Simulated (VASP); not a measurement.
## Mn3Si: single point with PBEsol

Crystal: Mn3Si.

```xyz
4
Lattice="0.0000 2.8610 2.8610 2.8610 0.0000 2.8610 2.8610 2.8610 0.0000" Properties=species:S:1:pos:R:3 pbc="T T T"
Mn    2.8610    2.8610    2.8610
Mn    1.4305    1.4305    1.4305
Mn    4.2915    4.2915    4.2915
Si    0.0000    0.0000    0.0000
```

| Property | Result |
| --- | --- |
| Program | VASP 6.6.1 |
| Task | single point |
| Functional | PBEsol |
| Potentials or basis | VASP PAW PBE potentials, release 64 (Mn_pv, Si) |
| Cutoff | 500 eV |
| k mesh | 16 × 16 × 16 |
| Occupations | gaussian, width 0.05 eV |
| Spin | no spin polarisation |

```json
{"Pressure": "-25.1 GPa", "Band gap on the k mesh": "zero (an odd number of electrons rules out a gap without spin polarisation)"}
```

Levels at points of the mesh, in eV from the Fermi level:
```
           k point  band 17  band 18  band 19  band 20  band 21  band 22  band 23  band 24  band 25  band 26
(0.00, 0.00, 0.00)    -2.09    -2.09     0.32     0.32     0.32     0.44     0.44     0.96     0.96     3.54
(0.50, 0.00, 0.00)    -1.74    -1.74    -0.85    -0.85    -0.85     0.33     0.33     0.53     0.53     0.83
(0.50, 0.50, 0.00)    -2.20    -1.87    -1.20    -0.51    -0.51     0.01     0.29     0.33     0.80     0.80
```

It took 5.4 min on 1 thread of Intel(R) Xeon(R) Processor (Emerald Rapids), on a shared host, peak memory 0.29 GiB.

Caveat: the cell stands under tension; the PAW data sets were made with another functional, which shifts forces and pressure a little; the run has no spin polarisation. Spin polarisation is off, so any magnetic state and its effect on volume and gap are missing.
